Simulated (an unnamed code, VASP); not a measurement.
**MgSe in VASP and in the unnamed code**

INCAR

```
SYSTEM = MgSe
  ALGO = Normal
  EDIFF = 1E-6
  ENCUT = 600
  GGA = PE
  GGA_COMPAT = .False.
  ISIF = 2
  ISMEAR = 0
  LASPH = .True.
  LCHARG = .False.
  LREAL = .False.
  LWAVE = .False.
  NBANDS = 11
  NELM = 120
  PREC = Accurate
  SIGMA = 0.1
```

Contents of KPOINTS:

```
k-points
0
Gamma
  4 4 4
  0 0 0
```

POSCAR

```
MgSe
1.0
    0.0000000000      2.8418391000      2.8418391000
    2.8418391000      0.0000000000      2.8418391000
    2.8418391000      2.8418391000      0.0000000000
Mg Se
1 1
Direct
    0.0000000000      0.0000000000      0.0000000000
    0.2500000000      0.2500000000      0.2500000000
```

Input for the unnamed code:

```yaml
crystal:
  lattice:
    - [0.0, 2.8418391, 2.8418391]
    - [2.8418391, 0.0, 2.8418391]
    - [2.8418391, 2.8418391, 0.0]
  atoms:
    - { symbol: Mg, position: [0.0, 0.0, 0.0] }
    - { symbol: Se, position: [0.25, 0.25, 0.25] }
basis:
  ecutwfc: 420
kpoints:
  mp_grid: { grid: [4, 4, 4] }
hamiltonian:
  xc: pbe
scf:
  occupations: { method: gaussian, width: 0.1 }
  convergence: { dr2_threshold: "1e-10 eV" }
output:
  forces: true
  stress: true
  eigenvalues: true
```

Alike in both runs: task single point; functional PBE; k mesh 4 × 4 × 4; occupations gaussian, width 0.1 eV; no spin polarisation.

|  | VASP | unnamed code |
| --- | --- | --- |
| version | VASP 6.6.1 | unnamed code |
| potentials or method | VASP PAW PBE potentials, release 64 (Mg, Se), cutoff 600 eV | scalar-relativistic, plane waves, PAW |
| valence electrons in the cell | 8 | 26 |

The unnamed code gave:

* gap on the k mesh at the Fermi level (eV): 3.26
* least direct gap on the mesh (eV): 3.26
* pressure (GPa): 10.1

Question: What did VASP give for the same quantities?

Answer: gap on the k mesh at the Fermi level (eV): 3.26; least direct gap on the mesh (eV): 3.26; pressure (GPa): 10.2.

VASP's potentials hold 8 valence electrons a cell and the unnamed code's 26, so a difference there can come from the potentials and not from the codes.

The k mesh is coarse, so the values compare programs but aren't converged.

Run times:

- unnamed code: 2.1 s of wall time on 1 thread (processor not recorded), started by `dft run input.yaml --threads 1 --pin off --max-ram 1331MiB --backend cpu --events-out ev --progress --plain --runs-dir out`.

Each time is that of a single run on a shared host, so it is rough. A time includes anything else that the run computed. The unnamed code was a development build. These times show the scale of the cost.
